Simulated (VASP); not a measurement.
# Ti3Al (P-6m2) in VASP: a series of runs

Ti3Al is run at these levels: PBE; tasks: single point.

All numbers are computed with VASP 6.6.1; they aren't measurements. Logs are shortened: lines on timing, memory, paths and dates and some standing lists are left out, and cuts for length are marked.

## 1. The cell of the first run

It takes space group P-6m2 (No. 187, hexagonal). The conventional cell has a = 3.057 Å, b = 3.057 Å, c = 8.029 Å, α = 90.00°, β = 90.00°, γ = 120.00°. Within 3.5 Å of Ti (site symmetry -6m2) lie 12 Ti at 2.67 to 3.06 Å. Ti (site symmetry 3m) has 9 Ti at 2.67 to 3.06 Å and 3 Al at 2.68 Å within 3.5 Å. Within 3.5 Å of Al (site symmetry -6m2) lie 6 Ti at 2.68 Å and 6 Al at 3.06 Å.

## 2. Single point, PBE (16.24 Å³/atom)

File INCAR:

```
PREC = Accurate ; ENCUT = 520
EDIFF = 1E-6 ; ISMEAR = 0
SIGMA = 0.15 ; LREAL = F
LASPH = T ; NELM = 100
ALGO = Fast ; ISIF = 2
LWAVE = F ; LCHARG = T
GGA = PE ; LELF = T
LVHAR = T ; NBANDS = 28
```

File KPOINTS:

```
Automatic mesh
0
Gamma
  18 18 6
```

File POSCAR:

```
Ti3Al
1.0
    3.0565743912      0.0000000000      0.0000000000
   -1.5282871956      2.6470710713      0.0000000000
    0.0000000000      0.0000000000      8.0287039533
Ti Al
3 1
Direct
    0.6666666667      0.3333333333      0.0000000000
    0.3333333333      0.6666666667      0.7504575700
    0.3333333333      0.6666666667      0.2495424300
    0.6666666667      0.3333333333      0.5000000000
```

Potentials or basis: VASP PAW PBE potentials, release 64 (Ti_sv, Al).

Launch:

```
$ cat potpaw_PBE.64/Ti_sv/POTCAR potpaw_PBE.64/Al/POTCAR > POTCAR
$ mpirun -np 1 vasp_std > vasp.out
```

OUTCAR:

```text
PREC = Accurate
   ENCUT = 520
   EDIFF = 1E-6
   ISMEAR = 0
   LREAL = F
   LASPH = T
   NELM = 100
   ISIF = 2
   GGA = PE

 ion  position               nearest neighbor table
   1  0.667  0.333  0.000-   2 2.67   3 2.67   2 2.67   3 2.67   2 2.67   3 2.67
   2  0.333  0.667  0.750-   1 2.67   1 2.67   1 2.67   4 2.68   4 2.68   4 2.68
   3  0.333  0.667  0.250-   1 2.67   1 2.67   1 2.67   4 2.68   4 2.68   4 2.68
   4  0.667  0.333  0.500-   2 2.68   3 2.68   2 2.68   3 2.68   2 2.68   3 2.68

  LATTYP: Found a hexagonal cell.
 ALAT       =     3.0565743912
 C/A-ratio  =     2.6267000000

  Lattice vectors:

 A1 = (   3.0565743912,   0.0000000000,   0.0000000000)
 A2 = (  -1.5282871956,   2.6470710713,   0.0000000000)
 A3 = (   0.0000000000,   0.0000000000,   8.0287039533)

Analysis of symmetry for initial positions (statically):
=====================================================================
 Subroutine PRICEL returns:
 Original cell was already a primitive cell.

 Routine SETGRP: Setting up the symmetry group for a
 hexagonal supercell.

 Subroutine GETGRP returns: Found 12 space group operations
 (whereof 12 operations were pure point group operations)
 out of a pool of 24 trial point group operations.

The static configuration has the point symmetry D_3h.

Analysis of symmetry for dynamics (positions and initial velocities):
=====================================================================
 Subroutine PRICEL returns:
 Original cell was already a primitive cell.

 Routine SETGRP: Setting up the symmetry group for a
 hexagonal supercell.

 Subroutine GETGRP returns: Found 12 space group operations
 (whereof 12 operations were pure point group operations)
 out of a pool of 24 trial point group operations.

The dynamic configuration has the point symmetry D_3h.

 Subroutine INISYM returns: Found 12 space group operations
 (whereof 12 operations are pure point group operations),
 and found     1 'primitive' translations

----------------------------------------------------------------------------------------

                                     Primitive cell

  volume of cell :      64.9600

  direct lattice vectors                    reciprocal lattice vectors
     3.056574391  0.000000000  0.000000000     0.327163639  0.188888015  0.000000000
    -1.528287196  2.647071071  0.000000000     0.000000000  0.377776030  0.000000000
     0.000000000  0.000000000  8.028703953     0.000000000  0.000000000  0.124553104

  length of vectors
     3.056574391  3.056574391  8.028703953     0.377776030  0.377776030  0.124553104

  position of ions in fractional coordinates (direct lattice)
     0.666666667  0.333333333  0.000000000
     0.333333333  0.666666667  0.750457570
     0.333333333  0.666666667  0.249542430
     0.666666667  0.333333333  0.500000000

  ion indices of the primitive-cell ions
   primitive index   ion index
                 1           1
                 2           2
                 3           3
                 4           4

----------------------------------------------------------------------------------------

 KPOINTS: Automatic mesh

Automatic generation of k-mesh.
 Grid dimensions read from file:
 generate k-points for:   18   18    6

 Generating k-lattice:

  Cartesian coordinates                     Fractional coordinates (reciprocal lattice)
     0.018175758  0.010493779  0.000000000     0.055555556  0.000000000  0.000000000
     0.000000000  0.020987557  0.000000000     0.000000000  0.055555556  0.000000000
     0.000000000  0.000000000  0.020758851     0.000000000  0.000000000  0.166666667

  Length of vectors
     0.020987557  0.020987557  0.020758851

  Shift w.r.t. Gamma in fractional coordinates (k-lattice)
     0.000000000  0.000000000  0.000000000

 Subroutine IBZKPT returns following result:
 ===========================================

 Found    148 irreducible k-points:

 Following reciprocal coordinates:
            Coordinates               Weight
  0.000000  0.000000  0.000000      1.000000
  0.055556 -0.000000  0.000000      6.000000
  0.111111 -0.000000  0.000000      6.000000
  0.166667  0.000000  0.000000      6.000000
  0.222222 -0.000000  0.000000      6.000000
  0.277778 -0.000000  0.000000      6.000000
[... 16 lines left out ...]
  0.333333  0.111111  0.000000     12.000000
  0.388889  0.111111  0.000000     12.000000
 [... further k-points ...]
   k-points           NKPTS =    148   k-points in BZ     NKDIM =    148   number of bands    NBANDS=     28
   number of dos      NEDOS =    301   number of ions     NIONS =      4
   total plane-waves  NPLWV =  34560
   dimension x,y,z NGX =    24 NGY =   24 NGZ =   60
   dimension x,y,z NGXF=    48 NGYF=   48 NGZF=  120
   ions per type =               3   1
   NGX,Y,Z   is equivalent  to a cutoff of  13.05, 13.05, 12.42 a.u.
   NGXF,Y,Z  is equivalent  to a cutoff of  26.11, 26.11, 24.85 a.u.
 SYSTEM =  unknown system
   PREC   = accura    normal or accurate (medium, high low for compatibility)
   ISTART =      0    job   : 0-new  1-cont  2-samecut
   ICHARG =      2    charge: 1-file 2-atom 10-const
   ISPIN  =      1    spin polarized calculation?
   LNONCOLLINEAR =      F non collinear calculations
   LSORBIT =      F    spin-orbit coupling
   LASPH  =      T    aspherical Exc in radial PAW
   ENCUT  =  520.0 eV  38.22 Ry    6.18 a.u.   5.68  5.68 14.93*2*pi/ulx,y,z
   NELM   =    100;   NELMIN=  2; NELMDL= -5     # of ELM steps
   EDIFF  = 0.1E-05   stopping-criterion for ELM
   LREAL  =      F    real-space projection
   EDIFFG = 0.1E-04   stopping-criterion for IOM
   NSW    =      0    number of steps for IOM
   IBRION =     -1    ionic relax: 0-MD 1-quasi-New 2-CG
   NFREE  =      0    steps in history (QN), initial steepest desc. (CG)
   ISIF   =      2    stress and relaxation
   ISYM   =      2    0-nonsym 1-usesym 2-fastsym
   POTIM  = 0.5000    time-step for ionic-motion
   TEBEG  =    0.0;   TEEND  =   0.0 temperature during run
   PSTRESS=    0.0 pullay stress
   NELECT =      39.0000    total number of electrons
   NUPDOWN=      -1.0000    fix difference up-down
   EMIN   =  10.00;   EMAX   =-10.00  energy-range for DOS
   EFERMI =   0.00;   METHOD = LEGACY
   ISMEAR =     0;   SIGMA  =   0.15  broadening in eV -4-tet -1-fermi 0-gaus
   EFERMI_NEDOS =   21; number of points for ismear=-14 and -15
   IALGO  =     68    algorithm
   IMIX   =      4    mixing-type and parameters
     AMIX     =   0.40;   BMIX     =  1.00
     AMIX_MAG =   1.60;   BMIX_MAG =  1.00
  volume/ion in A,a.u.               =      16.24       109.59
  Fermi-wavevector in a.u.,A,eV,Ry     =   1.381066  2.609836 25.950972  1.907343
  Thomas-Fermi vector in A             =   2.505885
   LORBIT       =      0    0 simple, 1 ext, 2 COOP (PROOUT), +10 PAW based schemes
   GGA     = PE    functional components
   LHFCALC =     F    Hartree Fock is set to
   AEXX    =    0.0000 exact exchange contribution
   IVDW    =     0    specifies the selected vdW correction
   LEPSILON=     F    determine dielectric tensor
   LRPA    =     F    only Hartree local field effects (RPA)
 non-spin polarized calculation
 RMM-DIIS sequential band-by-band and
 Gauss-broadening in eV      SIGMA  =   0.15
  energy-cutoff  :      520.00
  volume of cell :       64.96
 maximum number of plane-waves:      1774
 NGX is ok and might be reduce to    24
   NGX = 11   NGY = 11   NGZ = 29

 number of electron      38.9999992 magnetization

 Free energy of the ion-electron system (eV)
  ---------------------------------------------------
  ext. energy  EPLUGINS =         0.00000000
  ---------------------------------------------------
  free energy    TOTEN  =       -27.00814638 eV

  energy without entropy =      -26.96513091  energy(sigma->0) =      -26.98663864

 E-fermi :   8.4832     XC(G=0): -11.4153

 val. band max:        8.4806241435   @ k =   0.1667   0.1667   0.5000
 cond. band min:       8.4879373877   @ k =   0.2222   0.0556   0.0000
 fundamental gap:      0.0073132442
 Fermi energy:         8.4832263074

 k-point     1 :       0.0000    0.0000    0.0000
  band No.  band energies     occupation
      1     -48.1715      2.00000
      2     -48.0487      2.00000
      3     -47.9459      2.00000
      4     -24.8132      2.00000
      5     -24.4191      2.00000
      6     -24.2153      2.00000
[... 20 lines left out ...]
     27      10.6159      0.00000
     28      11.2757      0.00000

 k-point     2 :       0.0556   -0.0000    0.0000
  band No.  band energies     occupation
      1     -48.1687      2.00000
      2     -48.0474      2.00000
      3     -47.9461      2.00000
      4     -24.8085      2.00000
      5     -24.4279      2.00000
      6     -24.2198      2.00000
[... 20 lines left out ...]
     27      10.5863      0.00000
     28      11.2771      0.00000

 k-point     3 :       0.1111   -0.0000    0.0000
  band No.  band energies     occupation
      1     -48.1603      2.00000
      2     -48.0434      2.00000
      3     -47.9467      2.00000
      4     -24.7949      2.00000
      5     -24.4532      2.00000
      6     -24.2324      2.00000
[... 20 lines left out ...]
     27      10.5591      0.00000
     28      11.2491      0.00000

 k-point     4 :       0.1667    0.0000    0.0000
  band No.  band energies     occupation
      1     -48.1471      2.00000
      2     -48.0374      2.00000
      3     -47.9479      2.00000
      4     -24.7746      2.00000
      5     -24.4923      2.00000
      6     -24.2512      2.00000
[... 578 lines left out ...]
     27      11.2869      0.00000
     28      11.5855      0.00000

 k-point    23 :       0.3333    0.1111    0.0000
  band No.  band energies     occupation
      1     -48.0665      2.00000
      2     -48.0068      2.00000
      3     -47.9685      2.00000
      4     -24.7044      2.00000
      5     -24.6751      2.00000
      6     -24.4234      2.00000
[... 20 lines left out ...]
     27      11.4591      0.00000
     28      11.8322      0.00000

 k-point    24 :       0.3889    0.1111    0.0000
  band No.  band energies     occupation
      1     -48.0523      2.00000
      2     -48.0031      2.00000
      3     -47.9754      2.00000
      4     -24.7051      2.00000
      5     -24.6984      2.00000
      6     -24.4403      2.00000
[... 20 lines left out ...]
     27      11.5826      0.00000
     28      12.0005      0.00000

 [... further k-points ...]

------------------------ aborting loop because EDIFF is reached ----------------------------------------

  FORCE on cell =-STRESS in cart. coord.  units (eV):
  Direction    XX          YY          ZZ          XY          YZ          ZX
  --------------------------------------------------------------------------------------
  -------------------------------------------------------------------------------------
  Total        0.4455776      0.4455776     10.1761224      0.0000000     -0.0000000      0.0000000
  in kB       10.9897524     10.9897524    250.9844930      0.0000000     -0.0000000      0.0000000
  external PRESSURE =      90.9879993 kB  Pullay stress =       0.0000000 kB

 VOLUME and BASIS-vectors are now :
 -----------------------------------------------------------------------------
  energy-cutoff  :      520.00
  volume of cell :       64.96
      direct lattice vectors                 reciprocal lattice vectors
     3.056574391  0.000000000  0.000000000     0.327163639  0.188888015  0.000000000
    -1.528287196  2.647071071  0.000000000     0.000000000  0.377776030  0.000000000
     0.000000000  0.000000000  8.028703953     0.000000000  0.000000000  0.124553104

 POSITION                                       TOTAL-FORCE (eV/Angst)
 -----------------------------------------------------------------------------------
      1.52829      0.88236      0.00000         0.000000      0.000000      0.000000
     -0.00000      1.76471      6.02520         0.000000     -0.000000      0.011079
     -0.00000      1.76471      2.00350        -0.000000      0.000000     -0.011079
      1.52829      0.88236      4.01435        -0.000000      0.000000      0.000000
 -----------------------------------------------------------------------------------
    total drift:                                0.000000     -0.000000      0.000000

  FREE ENERGIE OF THE ION-ELECTRON SYSTEM (eV)
  ---------------------------------------------------
  free  energy   TOTEN  =       -27.0081463761 eV

  energy  without entropy=      -26.9651309078  energy(sigma->0) =      -26.98663864
```

It took 24 min on 1 thread of Intel Xeon 8259CL, shared host; peak memory 0.35 GiB.

What came out:

* Free energy: -27.0081 eV
* Pressure: 9.1 GPa
* Largest force: 0.011 eV/Å
* Band gap on the k mesh: zero (an odd number of electrons rules out a gap without spin polarisation)

Forces on the atoms (eV/Å):
```
Ti   0.000  0.000  0.000
Ti   0.000  0.000  0.011
Ti   0.000  0.000 -0.011
Al   0.000  0.000  0.000
```

Stress tensor (GPa, compression positive):
```
 1.10  0.00  0.00
 0.00  1.10  0.00
 0.00  0.00 25.10
```

Caveat: the stress differs along the axes, from 1 to 25 GPa.

(Continued in part 2 of 2.)
